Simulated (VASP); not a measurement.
A run of VASP 6.6.1 is set up as follows.

File INCAR:

```
SYSTEM = Mo12CO
PREC = Accurate
ENCUT = 520
EDIFF = 1E-6
ISMEAR = 0
SIGMA = 0.1
LREAL = .FALSE.
LASPH = .TRUE.
NELM = 100
ALGO = Fast
ISIF = 2
LWAVE = .FALSE.
LCHARG = .FALSE.
LDIPOL = .TRUE.
IDIPOL = 3
DIPOL = 0.5 0.5 0.306
GGA = PE
IVDW = 12
NBANDS = 102
```

The input KPOINTS:

```
regular mesh
0
G
  5 5 1
  0 0 0
```

Contents of POSCAR:

```
Mo12CO
1.0
    5.4217526921      0.0000000000      0.0000000000
   -1.8072508974      5.1116774593      0.0000000000
    0.0000000000      0.0000000000     23.0631157589
Mo O C
12 1 1
Direct
    0.2500000000      0.2500000000      0.1734371037
    0.2500000000      0.7500000000      0.1734371037
    0.7500000000      0.2500000000      0.1734371037
    0.7500000000      0.7500000000      0.1734371037
    0.0000000000      0.0000000000      0.2669425932
    0.0000000000      0.5000000000      0.2669425932
    0.5000000000      0.0000000000      0.2669425932
    0.5000000000      0.5000000000      0.2669425932
    0.2500000000      0.2500000000      0.3604506800
    0.2500000000      0.7500000000      0.3604506800
    0.7500000000      0.2500000000      0.3604506800
    0.7500000000      0.7500000000      0.3604506800
    0.3333333333      0.5000000000      0.5165440734
    0.3333333333      0.5000000000      0.5664072407
```

Potentials or basis: VASP PAW PBE potentials, release 64 (Mo_sv, O, C).

Command:

```bash
$ cat potpaw_PBE.64/Mo_sv/POTCAR potpaw_PBE.64/O/POTCAR potpaw_PBE.64/C/POTCAR > POTCAR
$ mpirun -np 1 vasp_std > vasp.out
```

Question: Predict the band gap on the k mesh.

Answer: Zero (bands 89 and 90 overlap by 1.82 eV).

Question: Predict the dispersion energy per atom.

Answer: -0.419 eV.

Forces in eV/Å, atoms in the order of the input:
```
Mo  -0.001  0.008 -0.035
Mo   0.005 -0.006 -0.036
Mo   0.002  0.001 -0.035
Mo  -0.006 -0.004 -0.036
Mo   0.002 -0.005  0.035
Mo  -0.003 -0.002 -0.003
Mo  -0.001  0.005  0.013
Mo   0.003  0.001 -0.007
Mo   0.005 -0.001  0.039
Mo  -0.004  0.006  0.027
Mo  -0.002 -0.001  0.016
Mo   0.005  0.001  0.019
O   -0.005 -0.005  0.710
C    0.001  0.001 -0.708
```

Cost: the PBE+D3(BJ) single point behind this (14 atoms in its input) needed 66 min of wall time on one MPI rank of virtual AMD Turin. The host was shared with other jobs.
